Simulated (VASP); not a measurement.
# K4As (P4/mmm) in VASP: a series of runs

Runs on K4As. Level: PBE. Tasks: relaxation of shape and atoms at fixed volume, single point, relaxation of cell and atoms.

Program: VASP 6.6.1. These are calculated values, not measurements. Logs are shortened: lines on timing, memory, paths and dates and some standing lists are left out, and cuts for length are marked.

## (1) The cell of the first run

It takes space group P4/mmm (No. 123, tetragonal). The conventional cell has a = 5.815 Å, b = 5.815 Å, c = 8.598 Å, α = 90.00°, β = 90.00°, γ = 90.00°. K (site symmetry 2mm) has 2 As at 3.45 Å and 5 K at 3.70 to 4.11 Å within 4.5 Å. Within 4.5 Å of As (site symmetry 4/mmm) lie 8 K at 3.45 Å.

## (2) Relaxation of shape and atoms at fixed volume, PBE (58.16 Å³/atom)

INCAR

```
SYSTEM = K4As
PREC     = Accurate       ! precision mode
ENCUT    = 500            ! plane-wave cutoff, eV
EDIFF    = 1E-7           ! SCF threshold, eV
ISMEAR   = 0              ! smearing method
SIGMA    = 0.1            ! smearing width, eV
LREAL    = .False.        ! projectors in reciprocal space
LASPH    = .True.         ! aspherical terms in the spheres
NELM     = 120            ! most SCF steps
ALGO     = Normal         ! electronic algorithm
ISIF     = 4              ! what is computed and relaxed
LWAVE    = .False.        ! write WAVECAR
LCHARG   = .False.        ! write CHGCAR
GGA      = PE             ! functional
IBRION   = 2              ! ionic algorithm
NSW      = 50             ! ionic steps
EDIFFG   = -0.01          ! ionic threshold
GGA_COMPAT= .False.      
NELMIN   = 4
```

KPOINTS

```
Automatic mesh
0
Gamma
  8 8 6
  0 0 0
```

POSCAR

```
K4As
1.0
    5.8153975561      0.0000000000      0.0000000000
    0.0000000000      5.8153975561      0.0000000000
    0.0000000000      0.0000000000      8.5980184654
K As
4 1
Direct
    0.5000000000      0.0000000000      0.2149346063
    0.0000000000      0.5000000000      0.7850653937
    0.5000000000      0.0000000000      0.7850653937
    0.0000000000      0.5000000000      0.2149346063
    0.0000000000      0.0000000000      0.0000000000
```

Potentials or basis: VASP PAW PBE potentials, release 64 (K_sv, As).

The run is started by

```console
$ cat potpaw_PBE.64/K_sv/POTCAR potpaw_PBE.64/As/POTCAR > POTCAR
$ mpirun -np 1 vasp_std > vasp.out
```

OUTCAR:

```text
SYSTEM = K4As
   PREC = Accurate
   ENCUT = 500
   EDIFF = 1E-7
   ISMEAR = 0
   LREAL = .False.
   LASPH = .True.
   NELM = 120
   ISIF = 4
   GGA = PE
   IBRION = 2
   NSW = 50
   EDIFFG = -0.01
   NELMIN = 4

 ion  position               nearest neighbor table
   1  0.500  0.000  0.215-   3 3.70
   2  0.000  0.500  0.785-   4 3.70
   3  0.500  0.000  0.785-   1 3.70
   4  0.000  0.500  0.215-   2 3.70
   5  0.000  0.000  0.000-

  LATTYP: Found a simple tetragonal cell.
 ALAT       =     5.8153975561
 C/A-ratio  =     1.4784919487

  Lattice vectors:

 A1 = (   5.8153975561,   0.0000000000,   0.0000000000)
 A2 = (   0.0000000000,   5.8153975561,   0.0000000000)
 A3 = (   0.0000000000,   0.0000000000,   8.5980184654)

Analysis of symmetry for initial positions (statically):
=====================================================================
 Subroutine PRICEL returns:
 Original cell was already a primitive cell.

 Routine SETGRP: Setting up the symmetry group for a
 simple tetragonal supercell.

 Subroutine GETGRP returns: Found 16 space group operations
 (whereof 16 operations were pure point group operations)
 out of a pool of 16 trial point group operations.

The static configuration has the point symmetry D_4h.

Analysis of symmetry for dynamics (positions and initial velocities):
=====================================================================
 Subroutine PRICEL returns:
 Original cell was already a primitive cell.

 Routine SETGRP: Setting up the symmetry group for a
 simple tetragonal supercell.

 Subroutine GETGRP returns: Found 16 space group operations
 (whereof 16 operations were pure point group operations)
 out of a pool of 16 trial point group operations.

The dynamic configuration has the point symmetry D_4h.

 Subroutine INISYM returns: Found 16 space group operations
 (whereof 16 operations are pure point group operations),
 and found     1 'primitive' translations

----------------------------------------------------------------------------------------

                                     Primitive cell

  volume of cell :     290.7751

  direct lattice vectors                    reciprocal lattice vectors
     5.815397556  0.000000000  0.000000000     0.171957289  0.000000000  0.000000000
     0.000000000  5.815397556  0.000000000     0.000000000  0.171957289  0.000000000
     0.000000000  0.000000000  8.598018465     0.000000000  0.000000000  0.116305868

  length of vectors
     5.815397556  5.815397556  8.598018465     0.171957289  0.171957289  0.116305868

  position of ions in fractional coordinates (direct lattice)
     0.500000000  0.000000000  0.214934606
     0.000000000  0.500000000  0.785065394
     0.500000000  0.000000000  0.785065394
     0.000000000  0.500000000  0.214934606
     0.000000000  0.000000000  0.000000000

  ion indices of the primitive-cell ions
   primitive index   ion index
                 1           1
                 2           2
                 3           3
                 4           4
                 5           5

----------------------------------------------------------------------------------------

 KPOINTS: Automatic mesh

Automatic generation of k-mesh.
 Grid dimensions read from file:
 generate k-points for:    8    8    6

 Generating k-lattice:

  Cartesian coordinates                     Fractional coordinates (reciprocal lattice)
     0.021494661  0.000000000  0.000000000     0.125000000  0.000000000  0.000000000
     0.000000000  0.021494661  0.000000000     0.000000000  0.125000000  0.000000000
     0.000000000  0.000000000  0.019384311     0.000000000  0.000000000  0.166666667

  Length of vectors
     0.021494661  0.021494661  0.019384311

  Shift w.r.t. Gamma in fractional coordinates (k-lattice)
     0.000000000  0.000000000  0.000000000

 Subroutine IBZKPT returns following result:
 ===========================================

 Found     60 irreducible k-points:

 Following reciprocal coordinates:
            Coordinates               Weight
  0.000000  0.000000  0.000000      1.000000
  0.125000  0.000000  0.000000      4.000000
  0.250000  0.000000  0.000000      4.000000
  0.375000  0.000000  0.000000      4.000000
  0.500000  0.000000  0.000000      2.000000
  0.125000  0.125000  0.000000      4.000000
[... 16 lines left out ...]
  0.375000  0.125000  0.166667     16.000000
  0.500000  0.125000  0.166667      8.000000
 [... further k-points ...]
   k-points           NKPTS =     60   k-points in BZ     NKDIM =     60   number of bands    NBANDS=     24
   number of dos      NEDOS =    301   number of ions     NIONS =      5
   total plane-waves  NPLWV = 112896
   dimension x,y,z NGX =    42 NGY =   42 NGZ =   64
   dimension x,y,z NGXF=    84 NGYF=   84 NGZF=  128
   ions per type =               4   1
   NGX,Y,Z   is equivalent  to a cutoff of  12.01, 12.01, 12.37 a.u.
   NGXF,Y,Z  is equivalent  to a cutoff of  24.01, 24.01, 24.75 a.u.
 SYSTEM =  K4As
   PREC   = accura    normal or accurate (medium, high low for compatibility)
   ISTART =      0    job   : 0-new  1-cont  2-samecut
   ICHARG =      2    charge: 1-file 2-atom 10-const
   ISPIN  =      1    spin polarized calculation?
   LNONCOLLINEAR =      F non collinear calculations
   LSORBIT =      F    spin-orbit coupling
   LASPH  =      T    aspherical Exc in radial PAW
   ENCUT  =  500.0 eV  36.75 Ry    6.06 a.u.  10.60 10.60 15.68*2*pi/ulx,y,z
   NELM   =    120;   NELMIN=  4; NELMDL= -5     # of ELM steps
   EDIFF  = 0.1E-06   stopping-criterion for ELM
   LREAL  =      F    real-space projection
   EDIFFG = -.1E-01   stopping-criterion for IOM
   NSW    =     50    number of steps for IOM
   IBRION =      2    ionic relax: 0-MD 1-quasi-New 2-CG
   NFREE  =      1    steps in history (QN), initial steepest desc. (CG)
   ISIF   =      4    stress and relaxation
   ISYM   =      2    0-nonsym 1-usesym 2-fastsym
   POTIM  = 0.5000    time-step for ionic-motion
   TEBEG  =    0.0;   TEEND  =   0.0 temperature during run
   PSTRESS=    0.0 pullay stress
   NELECT =      41.0000    total number of electrons
   NUPDOWN=      -1.0000    fix difference up-down
   EMIN   =  10.00;   EMAX   =-10.00  energy-range for DOS
   EFERMI =   0.00;   METHOD = LEGACY
   ISMEAR =     0;   SIGMA  =   0.10  broadening in eV -4-tet -1-fermi 0-gaus
   EFERMI_NEDOS =   21; number of points for ismear=-14 and -15
   IALGO  =     38    algorithm
   IMIX   =      4    mixing-type and parameters
     AMIX     =   0.40;   BMIX     =  1.00
     AMIX_MAG =   1.60;   BMIX_MAG =  1.00
  volume/ion in A,a.u.               =      58.16       392.45
  Fermi-wavevector in a.u.,A,eV,Ry     =   0.852087  1.610210  9.878531  0.726052
  Thomas-Fermi vector in A             =   1.968320
   LORBIT       =      0    0 simple, 1 ext, 2 COOP (PROOUT), +10 PAW based schemes
   GGA     = PE    functional components
   LHFCALC =     F    Hartree Fock is set to
   AEXX    =    0.0000 exact exchange contribution
   IVDW    =     0    specifies the selected vdW correction
   LEPSILON=     F    determine dielectric tensor
   LRPA    =     F    only Hartree local field effects (RPA)
 conjugate gradient relaxation of ions
 non-spin polarized calculation
 Gauss-broadening in eV      SIGMA  =   0.10
  energy-cutoff  :      500.00
  volume of cell :      290.78
 maximum number of plane-waves:      7402
   NGX = 21   NGY = 21   NGZ = 31

--------------------------------------- Ionic step        1  -------------------------------------------

 number of electron      40.9999997 magnetization

 Free energy of the ion-electron system (eV)
  ---------------------------------------------------
  ext. energy  EPLUGINS =         0.00000000
  ---------------------------------------------------
  free energy    TOTEN  =        -9.89598908 eV

  energy without entropy =       -9.87840410  energy(sigma->0) =       -9.88719659

------------------------ aborting loop because EDIFF is reached ----------------------------------------

  FORCE on cell =-STRESS in cart. coord.  units (eV):
  Direction    XX          YY          ZZ          XY          YZ          ZX
  --------------------------------------------------------------------------------------
  -------------------------------------------------------------------------------------
  Total       -0.6590785     -0.6590785     -0.5716830      0.0000000      0.0000000     -0.0000000
  in kB       -3.6315375     -3.6315375     -3.1499865      0.0000000      0.0000000     -0.0000000
  external PRESSURE =      -3.4710205 kB  Pullay stress =       0.0000000 kB
[... 180 lines left out ...]
  energy  without entropy=       -9.8808555200  energy(sigma->0) =       -9.88937171

--------------------------------------- Ionic step        6  -------------------------------------------

 number of electron      41.0000002 magnetization

 Free energy of the ion-electron system (eV)
  ---------------------------------------------------
  ext. energy  EPLUGINS =         0.00000000
  ---------------------------------------------------
  free energy    TOTEN  =        -9.89803409 eV

  energy without entropy =       -9.88088488  energy(sigma->0) =       -9.88945949

 E-fermi :   0.0605     XC(G=0):  -5.9623

 val. band max:        0.0525083207   @ k =   0.5000   0.0000   0.3333
 cond. band min:       0.0654467714   @ k =   0.3750   0.1250   0.5000
 fundamental gap:      0.0129384508
 Fermi energy:         0.0604903805

 k-point     1 :       0.0000    0.0000    0.0000
  band No.  band energies     occupation
      1     -31.5483      2.00000
      2     -31.5341      2.00000
      3     -31.5317      2.00000
      4     -31.5181      2.00000
      5     -15.1561      2.00000
      6     -15.1399      2.00000
[... 637 lines left out ...]
     23       1.4944      0.00000
     24       2.1273      0.00000

 [... further k-points ...]
[... 5 lines left out ...]
  --------------------------------------------------------------------------------------
  -------------------------------------------------------------------------------------
  Total       -0.4604410     -0.4604410     -0.5171151      0.0000000      0.0000000      0.0000000
  in kB       -2.5370406     -2.5370406     -2.8493160      0.0000000      0.0000000      0.0000000
  external PRESSURE =      -2.6411324 kB  Pullay stress =       0.0000000 kB
[... 20 lines left out ...]
  FREE ENERGIE OF THE ION-ELECTRON SYSTEM (eV)
  ---------------------------------------------------
  free  energy   TOTEN  =        -9.8980340923 eV

  energy  without entropy=       -9.8808848782  energy(sigma->0) =       -9.88945949

 reached required accuracy - stopping structural energy minimisation
```

Wall time 20 min (1 thread of Oxide Virtual Turin-like, shared host); peak memory 0.54 GiB.

What came out:

* Free energy: -9.8980 eV
* Energy gained by relaxing: 0.4 meV/atom
* Ionic steps: 6
* Pressure after relaxing: -0.3 GPa
* Largest force after relaxing: 0.005 eV/Å
* Band gap on the k mesh: zero (an odd number of electrons rules out a gap without spin polarisation)

Forces in eV/Å, atoms in the order of the input:
```
K    0.000  0.000 -0.005
K    0.000  0.000  0.005
K    0.000  0.000  0.005
K    0.000  0.000 -0.005
As   0.000  0.000  0.000
```

The path:
| step | energy change (eV) | largest force (eV/Å) | pressure (GPa) | volume (Å³) |
| --- | --- | --- | --- | --- |
| 1 | 0.0000 | 0.0311 | -0.35 | 290.78 |
| 2 | -0.0002 | 0.0296 | -0.34 | 290.78 |
| 3 | -0.0008 | 0.0253 | -0.33 | 290.78 |
| 4 | -0.0017 | 0.0163 | -0.30 | 290.78 |
| 5 | -0.0019 | 0.0017 | -0.24 | 290.78 |
| 6 | -0.0020 | 0.0050 | -0.26 | 290.78 |

Final structure:
```cif
data_structure
_symmetry_space_group_name_H-M 'P 1'
_symmetry_Int_Tables_number 1
_cell_length_a 5.7871
_cell_length_b 5.7871
_cell_length_c 8.6823
_cell_angle_alpha 90.000
_cell_angle_beta 90.000
_cell_angle_gamma 90.000
_cell_volume 290.78
loop_
_atom_site_label
_atom_site_type_symbol
_atom_site_fract_x
_atom_site_fract_y
_atom_site_fract_z
_atom_site_occupancy
K1 K 0.50000 0.00000 0.21191 1
K2 K 0.00000 0.50000 0.78809 1
K3 K 0.50000 0.00000 0.78809 1
K4 K 0.00000 0.50000 0.21191 1
As1 As 0.00000 0.00000 0.00000 1
```

## (3) Single point, PBE (atoms taken out)

INCAR

```
PREC     = Accurate       # precision mode
ENCUT    = 500            # plane-wave cutoff, eV
EDIFF    = 1E-6           # SCF threshold, eV
ISMEAR   = 0              # smearing method
SIGMA    = 0.1            # smearing width, eV
LREAL    = F              # projectors in reciprocal space
LASPH    = T              # aspherical terms in the spheres
NELM     = 120            # most SCF steps
ALGO     = Normal         # electronic algorithm
ISIF     = 2              # what is computed and relaxed
LWAVE    = F              # write WAVECAR
LCHARG   = F              # write CHGCAR
GGA      = PE             # functional
NBANDS   = 28             # bands
GGA_COMPAT= F
```

KPOINTS

```
regular mesh
0
Gamma
  4 4 2
```

POSCAR

```
K4As
1.0
    5.6632202900      0.0000000000      0.0000000000
    0.0000000000      5.6632202900      0.0000000000
    0.0000000000      0.0000000000      8.0090029300
K As
4 1
Direct
    0.5000000000      0.0000000000      0.2500000000
    0.0000000000      0.5000000000      0.7500000000
    0.5000000000      0.0000000000      0.7500000000
    0.0000000000      0.5000000000      0.2500000000
    0.0000000000      0.0000000000      0.0000000000
```

Potentials or basis: VASP PAW PBE potentials, release 64 (K_sv, As).

The run is started by

```console
$ cat potpaw_PBE.64/K_sv/POTCAR potpaw_PBE.64/As/POTCAR > POTCAR
$ mpirun -np 1 vasp_std > vasp.out
```

It took 74 s on 1 thread of Oxide Virtual Turin-like, shared host; peak memory 0.28 GiB.

It converged, with:

| Property | Result |
| --- | --- |
| Free energy | -9.7225 eV |
| Pressure | -0.2 GPa |
| Largest force | 0.398 eV/Å |
| Band gap on the k mesh | zero (an odd number of electrons rules out a gap without spin polarisation) |

Forces in eV/Å, atoms in the order of the input:
```
K    0.000  0.000 -0.398
K    0.000  0.000  0.398
K    0.000  0.000  0.398
K    0.000  0.000 -0.398
As   0.000  0.000  0.000
```

Stress tensor (GPa, compression positive):
```
 0.06  0.00  0.00
 0.00  0.06  0.00
 0.00  0.00 -0.62
```

Levels at points of the mesh, in eV from the Fermi level:
| k point | band 17 | band 18 | band 19 | band 20 | band 21 | band 22 | band 23 | band 24 |
| --- | --- | --- | --- | --- | --- | --- | --- | --- |
| (0.00, 0.00, 0.00) | -8.68 | -1.33 | -1.11 | -0.35 | -0.35 | 1.28 | 1.71 | 2.73 |
| (0.50, 0.00, 0.00) | -8.63 | -1.32 | -0.72 | -0.29 | 0.06 | 0.20 | 1.92 | 2.46 |
| (0.50, 0.50, 0.00) | -8.59 | -1.00 | -1.00 | -0.40 | 0.54 | 1.01 | 1.60 | 1.60 |
| (0.00, 0.00, 0.50) | -8.67 | -1.79 | -0.34 | -0.34 | -0.02 | 0.24 | 2.29 | 2.70 |
| (0.50, 0.00, 0.50) | -8.63 | -1.11 | -1.02 | -0.28 | -0.24 | 0.88 | 1.90 | 2.53 |
| (0.50, 0.50, 0.50) | -8.59 | -0.87 | -0.87 | -0.52 | 0.62 | 1.08 | 1.08 | 1.34 |

Caveat: the k points lie up to 0.39 Å⁻¹ apart, too coarse for converged energies and pressures of a metal; the cell differs from its parent crystal (atoms taken out).

## (4) Single point, PBE (atoms taken out)

INCAR

```
SYSTEM = K4As
ALGO = Normal
EDIFF = 1E-6
ENCUT = 500
GGA = PE
GGA_COMPAT = .FALSE.
ISIF = 2
ISMEAR = 0
LASPH = .TRUE.
LCHARG = .TRUE.
LELF = .TRUE.
LREAL = .FALSE.
LVHAR = .TRUE.
LWAVE = .FALSE.
NBANDS = 28
NELM = 120
PREC = Accurate
SIGMA = 0.1
```

KPOINTS

```
k-points
0
G
  4 4 2
  0 0 0
```

POSCAR

```
K4As
1.0
    5.7237628986      0.0000000000      0.0000000000
    0.0000000000      5.7237628986      0.0000000000
    0.0000000000      0.0000000000      8.3886383639
K As
4 1
Direct
    0.5000000000      0.0000000000      0.2173215269
    0.0000000000      0.5000000000      0.7826784731
    0.5000000000      0.0000000000      0.7826784731
    0.0000000000      0.5000000000      0.2173215269
    0.0000000000      0.0000000000      0.0000000000
```

The run is started by

```console
$ cat potpaw_PBE.64/K_sv/POTCAR potpaw_PBE.64/As/POTCAR > POTCAR
$ mpirun -np 1 vasp_std > vasp.out
```

Run time: 66 s. Hardware: 1 thread of Oxide Virtual Turin-like, shared host; peak memory 0.3 GiB.

Results (log left out):

```
Free energy            : -9.9039 eV
Pressure               : 0.0 GPa
Largest force          : 0.005 eV/Å
Band gap on the k mesh : zero (an odd number of electrons rules out a gap without spin polarisation)
```

Forces on the atoms (eV/Å):
```
K    0.000  0.000  0.005
K    0.000  0.000 -0.005
K    0.000  0.000 -0.005
K    0.000  0.000  0.005
As   0.000  0.000  0.000
```

Levels at points of the mesh, in eV from the Fermi level:
```
           k point  band 18  band 19  band 20  band 21  band 22  band 23
(0.00, 0.00, 0.00)    -1.25    -1.24    -0.59    -0.59     1.01     1.46
(0.50, 0.00, 0.00)    -1.46    -0.82    -0.55     0.17     0.24     1.62
(0.50, 0.50, 0.00)    -1.18    -1.18    -0.47     0.59     1.21     1.40
(0.00, 0.00, 0.50)    -1.70    -0.59    -0.59    -0.12    -0.10     2.26
(0.50, 0.00, 0.50)    -1.34    -1.03    -0.55    -0.11     0.89     1.52
(0.50, 0.50, 0.50)    -1.11    -1.11    -0.55     0.79     0.99     1.16
```

Caveat: the k points lie up to 0.37 Å⁻¹ apart, too coarse for converged energies and pressures of a metal; the cell differs from its parent crystal (atoms taken out).

(Part 1 of 2 ends here.)

The gap in the log of VASP goes by the Fermi energy; the results here count the filled bands.